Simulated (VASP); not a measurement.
Wanted: the native input for a VASP 6.6.1 run.

* Task: single point
* Functional: PBE
* Dispersion: D3(BJ)
* Potentials or basis: VASP PAW PBE potentials, release 64 (Zr_sv, S)
* Cutoff: 400 eV
* k mesh: 9 × 9 × 1
* Occupations: gaussian, width 0.02 eV
* Spin: no spin polarisation
* Dipole correction: yes
* Further INCAR settings: ALGO = Normal; EDIFF = 1e-06; NBANDS = 19; NELMDL = -8

The structure of ZrS2 lies in POSCAR:

```
ZrS2
1.0
    3.3650000000      0.0000000000      0.0000000000
   -1.6825000000      2.9141754837      0.0000000000
    0.0000000000      0.0000000000     32.0000000000
Zr S
1 2
Direct
    0.0000000000      0.0000000000      0.5000000000
    0.3333333333      0.6666666667      0.5503125000
    0.3333333333      0.6666666667      0.4496875000
```

These files were run (other wordings do the same):

INCAR

```
ALGO = Normal ; DIPOL = 0.5 0.5 0.500
EDIFF = 1E-6 ; ENCUT = 400
GGA = PE ; GGA_COMPAT = False
IDIPOL = 3 ; ISIF = 2
ISMEAR = 0 ; IVDW = 12
LASPH = True ; LCHARG = False
LDIPOL = True ; LREAL = False
LWAVE = False ; NBANDS = 19
NELM = 120 ; NELMDL = -8
PREC = Accurate ; SIGMA = 0.02
```

KPOINTS

```
k-points
0
Gamma
  9 9 1
```

Potentials or basis: VASP PAW PBE potentials, release 64 (Zr_sv, S).

Launch:

```bash
$ cat potpaw_PBE.64/Zr_sv/POTCAR potpaw_PBE.64/S/POTCAR > POTCAR
$ mpirun -np 1 vasp_std > vasp.out
```

It gave:

| Quantity | Value |
| --- | --- |
| Largest force | 0.259 eV/Å |
| Band gap on the k mesh | 0.93 eV (least direct gap 1.17 eV) |
| Dispersion energy per atom | -0.282 eV |

Run time: 65 s on 1 thread of Intel Xeon 8481C (shared host), peak memory 0.35 GiB.
